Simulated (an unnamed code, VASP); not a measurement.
**CuO: VASP beside the unnamed code**

The input INCAR:

```
PREC = Accurate
ENCUT = 520
EDIFF = 1E-6
ISMEAR = 0
SIGMA = 0.15
LREAL = F
LASPH = T
NELM = 100
ALGO = Normal
ISIF = 2
LWAVE = F
LCHARG = T
GGA = PE
LELF = T
LVHAR = T
NBANDS = 25
```

KPOINTS

```
regular mesh
0
Gamma
  16 16 10
```

File POSCAR:

```
CuO
1.0
    2.1854908135     -2.1865399283      0.1629652982
    2.1854908135      2.1865399283      0.1629652982
   -0.4237088622      0.0000000000      5.1352739038
Cu O
2 2
Direct
    0.0000000000      0.5000000000      0.0000000000
    0.5000000000      0.0000000000      0.5000000000
    0.5000828497      0.4999171503      0.2500000000
    0.4999171503      0.5000828497      0.7500000000
```

Input for the unnamed code:

```yaml
crystal:
  lattice:
    - [2.1854908135, -2.1865399283, 0.1629652982]
    - [2.1854908135, 2.1865399283, 0.1629652982]
    - [-0.4237088622, 0.0, 5.1352739038]
  atoms:
    - { symbol: Cu, position: [0.0, 0.5, 0.0] }
    - { symbol: Cu, position: [0.5, 0.0, 0.5] }
    - { symbol: O, position: [0.5000828497, 0.4999171503, 0.25] }
    - { symbol: O, position: [0.4999171503, 0.5000828497, 0.75] }
basis:
  ecutwfc: 420
kpoints:
  mp_grid: { grid: [16, 16, 10] }
hamiltonian:
  xc: pbe
scf:
  occupations: { method: gaussian, width: 0.15 }
output:
  forces: true
  stress: true
  eigenvalues: true
  write_density: true
  write_potential: true
  elf: true
  volumetric_format: npy
```

Change from the starting cell: strain +0.050 along x and y, +0.000 along z, atoms carried along.

Alike in both runs: task single point; functional PBE; k mesh 16 × 16 × 10; occupations gaussian, width 0.15 eV; no spin polarisation.

|  | VASP | unnamed code |
| --- | --- | --- |
| version | VASP 6.6.1 | unnamed code |
| potentials or method | VASP PAW PBE potentials, release 64 (Cu, O) | scalar-relativistic, plane waves, PAW |
| plane-wave cutoff (eV) | 520 | 420 |
| valence electrons in the cell | 34 | 50 |

VASP gave:

| Item | Value |
| --- | --- |
| gap on the k mesh at the Fermi level (eV) | none |
| pressure (GPa) | -9.9 |
| traceless stress, the component that is largest in VASP (GPa) | 1.75 |
| rms of the force components (eV/Å) | 0.007 |

**Question.** What did the unnamed code give for the same quantities?

**Answer.** gap on the k mesh at the Fermi level (eV): none; pressure (GPa): -10.4; traceless stress, the component that is largest in VASP (GPa): 1.61; rms of the force components (eV/Å): 0.006.

Atom by atom the forces differ by 0.001 eV/Å (rms over components). A gap of «none» marks a metal or a gap that the smearing closes. VASP's potentials hold 34 valence electrons a cell and the unnamed code's 50, so a difference there can come from the potentials and not from the codes.

Time and hardware:

|  | VASP | unnamed code |
| --- | --- | --- |
| wall time | not given | 20 s |
| run on | 1 core | 2 threads |
| processor | Intel Xeon Platinum 8259CL (Skylake/Cascade Lake) | Intel Xeon Platinum 8488C (Sapphire Rapids) |
| launch command | `mpirun -np 1 vasp_std > vasp.out` | `dft run input.yaml --threads 2 --pin off --max-ram 5120MiB --backend cpu --events-out ev --progress --plain --runs-dir out` |

Each run was timed once on a host shared with other jobs, which can slow it. A run may also have computed things that aren't shown. The unnamed code was a development build. These times show the scale of the cost.
